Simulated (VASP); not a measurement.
# MnS (Fm-3m) in VASP: relaxation of cell and atoms with PBE+D4

Aim: the relaxation of cell and atoms of MnS with PBE+D4.

Everything below comes from runs of VASP 6.6.1. Logs are shortened: lines on timing, memory, paths and dates and some standing lists are left out, and cuts for length are marked.

### Step 1. The cell of the first run

The structure is cubic, space group Fm-3m (No. 225). Conventional cell: a = 5.209 Å, b = 5.209 Å, c = 5.209 Å, α = 90.00°, β = 90.00°, γ = 90.00°. Within 3.4 Å of Mn (site symmetry m-3m) lie 6 S at 2.60 Å. S (site symmetry m-3m) has 6 Mn at 2.60 Å within 3.4 Å.

### Step 2. Relaxation of cell and atoms, PBE+D4, collinear spin, ferromagnetic start

INCAR reads:

```
SYSTEM = MnS
PREC = Accurate
ENCUT = 600
EDIFF = 1E-7
ISMEAR = -1
SIGMA = 0.05
LREAL = .FALSE.
LASPH = .TRUE.
NELM = 150
ALGO = Fast
ISIF = 3
LWAVE = .FALSE.
LCHARG = .FALSE.
ISPIN = 2
MAGMOM = 4 0
LORBIT = 11
LMAXMIX = 4
GGA = PE
IVDW = 13
IBRION = 2
NSW = 60
EDIFFG = -0.01
```

KPOINTS reads:

```
regular mesh
0
G
  9 9 9
  0 0 0
```

POSCAR reads:

```
MnS
1.0
    0.0000000000      2.6045000000      2.6045000000
    2.6045000000      0.0000000000      2.6045000000
    2.6045000000      2.6045000000      0.0000000000
Mn S
1 1
Direct
    0.0000000000      0.0000000000      0.0000000000
    0.5000000000      0.5000000000      0.5000000000
```

Potentials or basis: VASP PAW PBE potentials, release 64 (Mn_pv, S).

Command:

```
$ cat potpaw_PBE.64/Mn_pv/POTCAR potpaw_PBE.64/S/POTCAR > POTCAR
$ mpirun -np 1 vasp_std > vasp.out
```

OUTCAR:

```text
SYSTEM = MnS
   PREC = Accurate
   ENCUT = 600
   EDIFF = 1E-7
   ISMEAR = -1
   LREAL = .FALSE.
   LASPH = .TRUE.
   NELM = 150
   ISIF = 3
   ISPIN = 2
   LORBIT = 11
   GGA = PE
   IVDW = 13
   IBRION = 2
   NSW = 60
   EDIFFG = -0.01

 ion  position               nearest neighbor table
   1  0.000  0.000  0.000-   2 2.60   2 2.60   2 2.60   2 2.60   2 2.60   2 2.60
   2  0.500  0.500  0.500-   1 2.60   1 2.60   1 2.60   1 2.60   1 2.60   1 2.60

  LATTYP: Found a face centered cubic cell.
 ALAT       =     5.2090000000

  Lattice vectors:

 A1 = (   0.0000000000,   2.6045000000,   2.6045000000)
 A2 = (   2.6045000000,   0.0000000000,   2.6045000000)
 A3 = (   2.6045000000,   2.6045000000,   0.0000000000)

Analysis of symmetry for initial positions (statically):
=====================================================================
 Subroutine PRICEL returns:
 Original cell was already a primitive cell.

 Routine SETGRP: Setting up the symmetry group for a
 face centered cubic supercell.

 Subroutine GETGRP returns: Found 48 space group operations
 (whereof 48 operations were pure point group operations)
 out of a pool of 48 trial point group operations.

The static configuration has the point symmetry O_h .

Analysis of symmetry for dynamics (positions and initial velocities):
=====================================================================
 Subroutine PRICEL returns:
 Original cell was already a primitive cell.

 Routine SETGRP: Setting up the symmetry group for a
 face centered cubic supercell.

 Subroutine GETGRP returns: Found 48 space group operations
 (whereof 48 operations were pure point group operations)
 out of a pool of 48 trial point group operations.

The dynamic configuration has the point symmetry O_h .

Analysis of structural, dynamic, and magnetic symmetry:
=====================================================================
 Subroutine PRICEL returns:
 Original cell was already a primitive cell.

 Routine SETGRP: Setting up the symmetry group for a
 face centered cubic supercell.

 Subroutine GETGRP returns: Found 48 space group operations
 (whereof 48 operations were pure point group operations)
 out of a pool of 48 trial point group operations.

The overall configuration has the point symmetry O_h .

 Subroutine INISYM returns: Found 48 space group operations
 (whereof 48 operations are pure point group operations),
 and found     1 'primitive' translations

----------------------------------------------------------------------------------------

                                     Primitive cell

  volume of cell :      35.3348

[... 109 lines left out ...]
  volume/ion in A,a.u.               =      17.67       119.23
  Fermi-wavevector in a.u.,A,eV,Ry     =   1.331246  2.515690 24.112464  1.772216
  Thomas-Fermi vector in A             =   2.460272
   LORBIT       =     11    0 simple, 1 ext, 2 COOP (PROOUT), +10 PAW based schemes
   GGA     = PE    functional components
   LHFCALC =     F    Hartree Fock is set to
   AEXX    =    0.0000 exact exchange contribution
   IVDW    =    13    specifies the selected vdW correction
   LEPSILON=     F    determine dielectric tensor
   LRPA    =     F    only Hartree local field effects (RPA)
 conjugate gradient relaxation of ions
 spin polarized calculation
 RMM-DIIS sequential band-by-band and
  energy-cutoff  :      600.00
  volume of cell :       35.33
 maximum number of plane-waves:      1243
 NGX is ok and might be reduce to    30

--------------------------------------- Ionic step        1  -------------------------------------------

 number of electron      19.0000008 magnetization       4.7142068

 Free energy of the ion-electron system (eV)
  ---------------------------------------------------
  ext. energy  EPLUGINS =         0.00000000
  ---------------------------------------------------
  free energy    TOTEN  =       -14.06994999 eV

  energy without entropy =      -14.06338037  energy(sigma->0) =      -14.06666518

------------------------ aborting loop because EDIFF is reached ----------------------------------------

  DFT-D4 for vdW energy calculation

  Edisp (eV):   -0.80517
[... 151 lines left out ...]
--------------------------------------- Ionic step        5  -------------------------------------------

 number of electron      19.0000005 magnetization       4.1247084

 Free energy of the ion-electron system (eV)
  ---------------------------------------------------
  ext. energy  EPLUGINS =         0.00000000
  ---------------------------------------------------
  free energy    TOTEN  =       -14.04314259 eV

  energy without entropy =      -14.03075506  energy(sigma->0) =      -14.03694883

 E-fermi :   8.4187     XC(G=0): -11.4181

 val. band max:        8.4132178685   @ k =  -0.1111   0.1111   0.0000
 cond. band min:       8.4500634023   @ k =  -0.4444   0.2222   0.1111
 fundamental gap:      0.0368455338
 Fermi energy:         8.4187054908

 spin component 1

 k-point     1 :       0.0000    0.0000    0.0000
  band No.  band energies     occupation
      1     -42.0233      1.00000
      2     -42.0233      1.00000
      3     -42.0233      1.00000
      4      -7.2799      1.00000
      5       5.0183      1.00000
      6       5.0183      1.00000
      7       5.0183      1.00000
      8       5.1379      1.00000
      9       5.1379      1.00000
     10       6.3376      1.00000
     11       6.3376      1.00000
     12       6.3376      1.00000
     13      11.3863      0.00000
     14      17.3798      0.00000
[... 403 lines left out ...]
      4      -5.4717      1.00000
      5       1.5727      1.00000
      6       4.2671      1.00000
      7       4.4183      1.00000
      8       4.4183      1.00000
      9       5.4818      1.00000
     10       6.0218      1.00000
     11       6.0218      1.00000
     12       6.7699      1.00000
     13       9.7928      0.00000
     14      14.1989      0.00000
     15      19.6985      0.00000

 [... further k-points ...]

 spin component 2

 k-point     1 :       0.0000    0.0000    0.0000
  band No.  band energies     occupation
      1     -37.9834      1.00000
      2     -37.9834      1.00000
      3     -37.9834      1.00000
      4      -7.0347      1.00000
      5       6.5036      1.00000
      6       6.5036      1.00000
      7       6.5036      1.00000
      8       8.1951      0.98870
      9       8.1951      0.98870
     10       8.1951      0.98870
     11       8.3118      0.89448
     12       8.3118      0.89448
     13      12.2071      0.00000
     14      18.3752      0.00000
[... 448 lines left out ...]
  FREE ENERGIE OF THE ION-ELECTRON SYSTEM (eV)
  ---------------------------------------------------
  free  energy   TOTEN  =       -14.9669695935 eV

  energy  without entropy=      -14.9545820583  energy(sigma->0) =      -14.96077583

 reached required accuracy - stopping structural energy minimisation

 total charge

# of ion       s       p       d       tot
------------------------------------------
    1        0.243   6.210   5.024  11.477
    2        1.328   2.420   0.000   3.749
--------------------------------------------------
tot          1.572   8.630   5.024  15.226

 magnetization (x)

# of ion       s       p       d       tot
------------------------------------------
    1        0.053   0.042   3.726   3.821
    2        0.026   0.031   0.000   0.056
--------------------------------------------------
tot          0.079   0.073   3.726   3.877
```

OSZICAR:

```text
N       E                     dE             d eps       ncg     rms          rms(c)
DAV:   1     0.154210335217E+03    0.15421E+03   -0.11627E+04  2100   0.146E+03
DAV:   2    -0.822361630684E+01   -0.16243E+03   -0.15531E+03  2352   0.360E+02
[... 58 lines left out ...]
RMM:   3    -0.140432560190E+02    0.78317E-03   -0.18429E-03  2138   0.394E-01    0.154E-01
RMM:   4    -0.140431520272E+02    0.10399E-03   -0.61340E-04  2158   0.161E-01    0.983E-02
RMM:   5    -0.140431465931E+02    0.54341E-05   -0.10504E-04  2148   0.806E-02    0.566E-02
RMM:   6    -0.140431428222E+02    0.37709E-05   -0.18842E-05  2200   0.373E-02    0.259E-02
RMM:   7    -0.140431426455E+02    0.17669E-06   -0.42228E-06  2136   0.213E-02    0.939E-03
RMM:   8    -0.140431425947E+02    0.50778E-07   -0.92379E-07  2052   0.962E-03
   5 F= -.14966970E+02 E0= -.14960776E+02  d E =-.918518E-01  mag=     4.1246
```

CONTCAR:

```text
MnS
   1.00000000000000
     0.0000000000000000    2.4774717211636554    2.4774717211636554
     2.4774717211636554   -0.0000000000000000    2.4774717211636554
     2.4774717211636554    2.4774717211636554    0.0000000000000000
  Mn              S
     1     1
Direct
     0.0000000000000000    0.0000000000000000    0.0000000000000000
     0.5000000000000000    0.5000000000000000    0.5000000000000000

  0.00000000E+00  0.00000000E+00  0.00000000E+00
  0.00000000E+00  0.00000000E+00  0.00000000E+00
```

Wall time 5.7 min (1 thread of Oxide Virtual Turin-like, shared host); peak memory 0.18 GiB.

What came out:

| Quantity | Value |
| --- | --- |
| Free energy | -14.9670 eV |
| Relaxed volume | 15.21 Å³/atom |
| Relaxed cell | a = 3.504 Å, b = 3.504 Å, c = 3.504 Å, α = 60.00°, β = 60.00°, γ = 60.00° |
| Space group after relaxing (to 0.1 Å) | Fm-3m (No. 225) |
| Energy gained by relaxing | 45.9 meV/atom |
| Ionic steps | 5 |
| Pressure after relaxing | 0.0 GPa |
| Net moment | 4.12 μB per cell |
| Site moments | Mn +3.82; S +0.06 μB |
| Valence electrons inside the program's atomic spheres | Mn 11.48; S 3.75 |
| Dispersion energy per atom | -0.462 eV |

The path:
```
step  energy change (eV)  largest force (eV/Å)  pressure (GPa)  volume (Å³)
   1              0.0000                0.0000           -6.26        35.33
   2             -0.0848                0.0000           -1.69        31.92
   3             -0.0915                0.0000           -0.31        30.78
   4             -0.0918                0.0000           -0.11        30.54
   5             -0.0919                0.0000            0.04        30.41
```

Final structure:
```
Mn S
1.0
     0.00000    2.47747    2.47747
     2.47747    0.00000    2.47747
     2.47747    2.47747    0.00000
Mn S
1 1
Cartesian
  0.0000 0.0000 0.0000
  2.4775 2.4775 2.4775
```

Caveat: a cell with one magnetic atom can't hold antiferromagnetic order, which such compounds often take; semilocal functionals often make such compounds metallic where correlation or magnetic order opens a gap, which also shifts bond lengths. With open d or f shells a metallic result of PBE can be an artefact of self-interaction; +U or a hybrid may open a gap.
